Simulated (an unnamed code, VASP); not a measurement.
## Two plane-wave programs on PdPt

The input INCAR:

```
SYSTEM = PdPt
  ALGO = Normal
  EDIFF = 1E-6
  ENCUT = 520
  GGA = CA
  ISIF = 2
  ISMEAR = -1
  LASPH = .TRUE.
  LCHARG = .FALSE.
  LREAL = .FALSE.
  LWAVE = .FALSE.
  NBANDS = 17
  NELM = 80
  PREC = Accurate
  SIGMA = 0.03
```

Contents of KPOINTS:

```
k-points
0
G
  12 12 12
  0 0 0
```

The input POSCAR:

```
PdPt
1.0
    1.3834012978      0.7987071117      4.5603668681
   -1.3834012978      0.7987071117      4.5603668681
    0.0000000000     -1.5974142234      4.5603668681
Pd Pt
1 1
Direct
    0.0000000000      0.0000000000      0.0000000000
    0.5000000000      0.5000000000      0.5000000000
```

Input for the unnamed code:

```yaml
crystal:
  lattice:
    - [1.3834012978, 0.7987071117, 4.5603668681]
    - [-1.3834012978, 0.7987071117, 4.5603668681]
    - [0.0, -1.5974142234, 4.5603668681]
  atoms:
    - { symbol: Pd, position: [0.0, 0.0, 0.0] }
    - { symbol: Pt, position: [0.5, 0.5, 0.5] }
kpoints:
  mp_grid: { grid: [12, 12, 12] }
scf:
  occupations: { method: fermi_dirac, width: 0.03 }
  lower_state_search: "off"
hamiltonian:
  xc: lda
  pseudopotentials: { kind: paw }
output:
  forces: true
  stress: true
  eigenvalues: true
  populations: true
  dos: { projected: true, de: 0.1, e_range: [-8, 5] }
  write_density: true
  write_potential: true
  elf: true
  volumetric_format: npy
```

Alike in both runs: task single point; functional LDA; k mesh 12 × 12 × 12; occupations fermi-dirac, width 0.03 eV; no spin polarisation.

|  | VASP | unnamed code |
| --- | --- | --- |
| version | VASP 6.6.1 | unnamed code |
| potentials or method | VASP PAW LDA potentials, release 64 (Pd, Pt) | PAW with the unnamed code's default frozen-core files, scalar-relativistic |
| plane-wave cutoff (eV) | 520 | 420 |
| valence electrons in the cell | 20 | 36 |

```tsv
	VASP	unnamed code	unnamed code less VASP
pressure (GPa)	-10.8	-11.3	-0.44
traceless stress, the component that is largest in VASP (GPa)	0.08	0.17	+0.095
```

LDA's correlation is that of Perdew and Zunger in VASP and of Perdew and Wang (1992) in the unnamed code. VASP's potentials hold 20 valence electrons a cell and the unnamed code's 36, so a difference there can come from the potentials and not from the codes.

Spin-orbit coupling is off throughout.

How long it took:

- unnamed code: 8.7 s of wall time on 1 thread of an Arm Neoverse V1, started by `dft run input.yaml --threads 1 --pin off --max-ram 3072MiB --backend cpu --events-out ev --progress --plain --runs-dir out`.

Each time is that of a single run on a shared host, so it is rough. A run may also have computed things that aren't shown. The unnamed code was a development build. These times show the scale of the cost.
